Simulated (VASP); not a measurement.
Input of a VASP 6.6.1 run:

The input INCAR:

```
SYSTEM = MgSe
  ALGO = Normal
  EDIFF = 1E-6
  ENCUT = 600
  GGA = PE
  GGA_COMPAT = .False.
  ISIF = 2
  ISMEAR = 0
  LASPH = .True.
  LCHARG = .False.
  LREAL = .False.
  LWAVE = .False.
  NBANDS = 11
  NELM = 120
  PREC = Accurate
  SIGMA = 0.01
```

KPOINTS

```
k-points
0
Gamma
  4 4 4
  0 0 0
```

Contents of POSCAR:

```
MgSe
1.0
    0.0000000000      2.7362756103      2.7362756103
    2.8692586050      0.0000000000      2.7362756103
    2.8692586050      2.7362756103      0.0000000000
Mg Se
1 1
Direct
    0.0000000000      0.0000000000      0.0000000000
    0.5000000000      0.5000000000      0.5000000000
```

Potentials or basis: VASP PAW PBE potentials, release 64 (Mg, Se).

The run is started by

```sh
$ cat potpaw_PBE.64/Mg/POTCAR potpaw_PBE.64/Se/POTCAR > POTCAR
$ mpirun -np 1 vasp_std > vasp.out
```

**Question.** Estimate the pressure.

**Answer.** -1.1 GPa.

**Question.** What does it give for the band gap on the k mesh?

**Answer.** 1.48 eV (least direct gap 2.07 eV).

Stress tensor (GPa, compression positive):
```
-3.08  0.00  0.00
 0.00 -0.14  0.00
 0.00  0.00 -0.14
```

Caveat: the k points lie up to 0.49 Å⁻¹ apart; the cell differs from its parent crystal (uniaxial x strain +4.9%). A k mesh can miss the band edges.

The PBE single point behind this (2 atoms in its input) needed 13 s on one MPI rank of Intel Xeon 8259CL. The host was shared, so the time is rough.
